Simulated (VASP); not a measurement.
# Ac2Se (P-3m1) in VASP: a series of runs, part 2 of 2

VASP 6.6.1. Earlier steps stand in the parts before.

### 4 Single point, PBEsol

This run uses another cell than the first one, of 38.01 Å³/atom.

Input file INCAR:

```
PREC     = Accurate       # precision mode
ENCUT    = 520            # plane-wave cutoff, eV
EDIFF    = 1E-7           # SCF threshold, eV
ISMEAR   = 0              # smearing method
SIGMA    = 0.05           # smearing width, eV
LREAL    = False          # projectors in reciprocal space
LASPH    = True           # aspherical terms in the spheres
NELM     = 100            # most SCF steps
ALGO     = Normal         # electronic algorithm
ISIF     = 2              # what is computed and relaxed
LWAVE    = False          # write WAVECAR
LCHARG   = False          # write CHGCAR
GGA      = PS             # functional
NBANDS   = 21             # bands
```

Input file KPOINTS:

```
regular mesh
0
Gamma
  6 6 4
```

Input file POSCAR:

```
Ac2Se
1.0
    4.3377471593      0.0000000000      0.0000000000
   -2.1688735796      3.7565992351      0.0000000000
    0.0000000000      0.0000000000      6.9976864550
Ac Se
2 1
Direct
    0.3333333333      0.6666666667      0.2520000000
    0.6666666667      0.3333333333      0.7480000000
    0.0000000000      0.0000000000      0.0000000000
```

Potentials or basis: VASP PAW PBE potentials, release 64 (Ac, Se).

The run is started by

```console
$ cat potpaw_PBE.64/Ac/POTCAR potpaw_PBE.64/Se/POTCAR > POTCAR
$ mpirun -np 1 vasp_std > vasp.out
```

OUTCAR:

```text
PREC = Accurate
   ENCUT = 520
   EDIFF = 1E-7
   ISMEAR = 0
   LREAL = False
   LASPH = True
   NELM = 100
   ISIF = 2
   GGA = PS

 ion  position               nearest neighbor table
   1  0.333  0.667  0.252-   3 3.06   3 3.06   3 3.06
   2  0.667  0.333  0.748-   3 3.06   3 3.06   3 3.06
   3  0.000  0.000  0.000-   1 3.06   2 3.06   1 3.06   2 3.06   2 3.06   1 3.06

  LATTYP: Found a hexagonal cell.
 ALAT       =     4.3377471593
 C/A-ratio  =     1.6132075471

  Lattice vectors:
[... 764 lines left out ...]

  FORCE on cell =-STRESS in cart. coord.  units (eV):
  Direction    XX          YY          ZZ          XY          YZ          ZX
  --------------------------------------------------------------------------------------
  -------------------------------------------------------------------------------------
  Total        0.0697404      0.0697404      1.5841128      0.0000000      0.0000000     -0.0000000
  in kB        0.9798988      0.9798988     22.2578443      0.0000000      0.0000000     -0.0000000
  external PRESSURE =       8.0725473 kB  Pullay stress =       0.0000000 kB

 VOLUME and BASIS-vectors are now :
 -----------------------------------------------------------------------------
  energy-cutoff  :      520.00
  volume of cell :      114.03
      direct lattice vectors                 reciprocal lattice vectors
     4.337747159  0.000000000  0.000000000     0.230534414  0.133099106  0.000000000
    -2.168873580  3.756599235  0.000000000     0.000000000  0.266198212  0.000000000
     0.000000000  0.000000000  6.997686455     0.000000000  0.000000000  0.142904374

 POSITION                                       TOTAL-FORCE (eV/Angst)
 -----------------------------------------------------------------------------------
     -0.00000      2.50440      1.76342        -0.000000     -0.000000      0.416220
      2.16887      1.25220      5.23427         0.000000      0.000000     -0.416220
      0.00000      0.00000      0.00000        -0.000000      0.000000      0.000000
 -----------------------------------------------------------------------------------
    total drift:                               -0.000000      0.000000     -0.000000

  FREE ENERGIE OF THE ION-ELECTRON SYSTEM (eV)
  ---------------------------------------------------
  free  energy   TOTEN  =       -16.0247741196 eV

  energy  without entropy=      -16.0185994564  energy(sigma->0) =      -16.02168679
```

OSZICAR:

```text
N       E                     dE             d eps       ncg     rms          rms(c)
DAV:   1     0.288772995344E+03    0.28877E+03   -0.10801E+04  1008   0.118E+03
DAV:   2     0.185333981292E+02   -0.27024E+03   -0.26523E+03  1312   0.331E+02
DAV:   3    -0.137242943813E+02   -0.32258E+02   -0.31811E+02  1656   0.113E+02
DAV:   4    -0.162022323254E+02   -0.24779E+01   -0.24654E+01  1792   0.276E+01
DAV:   5    -0.162816268672E+02   -0.79395E-01   -0.79201E-01  1561   0.465E+00    0.171E+01
DAV:   6    -0.160345913266E+02    0.24704E+00   -0.78828E-01  1332   0.392E+00    0.111E+01
DAV:   7    -0.160356577242E+02   -0.10664E-02   -0.42723E-01  1659   0.315E+00    0.101E+00
DAV:   8    -0.160241212152E+02    0.11537E-01   -0.10865E-01  1236   0.137E+00    0.200E-01
DAV:   9    -0.160247959992E+02   -0.67478E-03   -0.10482E-02  1371   0.708E-01    0.136E-01
DAV:  10    -0.160247764735E+02    0.19526E-04   -0.44187E-04  1591   0.132E-01    0.803E-02
DAV:  11    -0.160247757254E+02    0.74801E-06   -0.87685E-05  1400   0.639E-02    0.128E-02
DAV:  12    -0.160247747578E+02    0.96769E-06   -0.74550E-06  1665   0.195E-02    0.614E-03
DAV:  13    -0.160247741862E+02    0.57156E-06   -0.75434E-07  1427   0.553E-03    0.200E-03
DAV:  14    -0.160247741196E+02    0.66550E-07   -0.81536E-08   862   0.210E-03
   1 F= -.16024774E+02 E0= -.16021687E+02  d E =-.617466E-02
```

Run time: 36 s. Hardware: 1 thread of Intel Xeon Platinum 8559C (Emerald Rapids), shared host; peak memory 0.26 GiB.

What came out:

| Quantity | Value |
| --- | --- |
| Free energy | -16.0248 eV |
| Pressure | 0.8 GPa |
| Largest force | 0.416 eV/Å |
| Band gap on the k mesh | zero (bands 14 and 15 overlap by 0.75 eV) |

Forces in eV/Å, atoms in the order of the input:
```
Ac   0.000  0.000  0.416
Ac   0.000  0.000 -0.416
Se   0.000  0.000  0.000
```

Caveat: the PAW data sets were made with another functional, which shifts forces and pressure a little; spin-orbit coupling is left out, which moves the levels of the heavy elements.

### 5 The runs side by side

| task | cell | k mesh | cutoff (eV) | gap on the mesh (eV) | pressure (GPa) | largest force (eV/Å) |
| --- | --- | --- | --- | --- | --- | --- |
| single point | a = 4.199, b = 4.199, c = 7.317 Å, angles 90.0, 90.0, 120.0°, 3 atoms, atomic positions A | 8 × 8 × 4 | 520 | none | 0.2 | - |
| relaxation of shape and atoms at fixed volume | relaxed from a = 4.185, b = 4.185, c = 7.368 Å, angles 90.0, 90.0, 120.0°, 3 atoms, atomic positions B | 8 × 8 × 4 | 600 | none | 0.2 | 0.01 |
| single point | a = 4.338, b = 4.338, c = 6.998 Å, angles 90.0, 90.0, 120.0°, 3 atoms, atomic positions C | 6 × 6 × 4 | 520 | none | 0.8 | 0.42 |

Alike in all rows: level PBEsol; potentials or basis VASP PAW PBE potentials, release 64 (Ac, Se); no spin polarisation; smearing gaussian 0.05 eV.

Caveats: the PAW data sets were made with another functional, which shifts forces and pressure a little; spin-orbit coupling is left out, which moves the levels of the heavy elements.

Absolute energies hang on the potentials; compare differences alone.
